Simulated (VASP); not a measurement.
Set up this calculation in VASP 6.6.1, as the native input.

```
Task                   : single point
Functional             : PBE
Potentials or basis    : VASP PAW PBE potentials, release 64 (Mg, O)
Cutoff                 : 520 eV
k mesh                 : 7 × 7 × 2
Occupations            : gaussian, width 0.05 eV
Spin                   : no spin polarisation
Dipole correction      : no
Further INCAR settings : ALGO = Normal; EDIFF = 1e-07; NBANDS = 36; ISYM = 0
```

The structure of MgO lies in POSCAR:

```
MgO
1.0
   -3.5213164963      0.0000000000      0.0000000000
   -1.7606582481     -3.0495495406      0.0000000000
   -1.3204936861     -1.2706456419     12.7181472718
Mg O
6 6
Direct
    0.6527750000      0.6319375000      0.0833500000
    0.5972194444      0.4930486111      0.4166833333
    0.5416638889      0.3541597222      0.7500166667
    0.1805527778     -0.0486180556      0.9166833333
    0.2916638889      0.2291597222      0.2500166667
    0.2361083333      0.0902708333      0.5833500000
    0.5138861111      0.2847152778      0.9166833333
    0.6249972222      0.5624930556      0.2500166667
    0.5694416667      0.4236041667      0.5833500000
    0.3194416667      0.2986041667      0.0833500000
    0.2638861111      0.1597152778      0.4166833333
    0.2083305556      0.0208263889      0.7500166667
```

This cell differs from its parent crystal: the part above a cut slid along it.

One way to write it, as run:

INCAR

```
ALGO     = Normal         # electronic algorithm
EDIFF    = 1E-7           # SCF threshold, eV
ENCUT    = 520            # plane-wave cutoff, eV
GGA      = PE             # functional
ISIF     = 2              # what is computed and relaxed
ISMEAR   = 0              # smearing method
ISYM     = 0            
LASPH    = T              # aspherical terms in the spheres
LCHARG   = F              # write CHGCAR
LREAL    = F              # projectors in reciprocal space
LWAVE    = F              # write WAVECAR
NBANDS   = 36             # bands
NELM     = 100            # most SCF steps
PREC     = Accurate       # precision mode
SIGMA    = 0.05           # smearing width, eV
```

KPOINTS

```
k-points
0
Gamma
  7 7 2
```

Potentials or basis: VASP PAW PBE potentials, release 64 (Mg, O).

The run is started by

```console
$ cat potpaw_PBE.64/Mg/POTCAR potpaw_PBE.64/O/POTCAR > POTCAR
$ mpirun -np 1 vasp_std > vasp.out
```

Results of the run:

The pressure is 1.1 GPa, the largest force is 3.157 eV/Å and the band gap on the k mesh is 1.36 eV (least direct gap 1.37 eV).

Caveat: the cell differs from its parent crystal (the part above a cut slid along it); the stress differs along the axes, from -5 to 11 GPa; forces of over 1 eV/Å act on the atoms, so gaps and moduli don't describe the material at rest.

Wall time 3.1 min on 1 thread of Intel(R) Xeon(R) 6975P-C (Granite Rapids), on a shared host, peak memory 0.35 GiB.
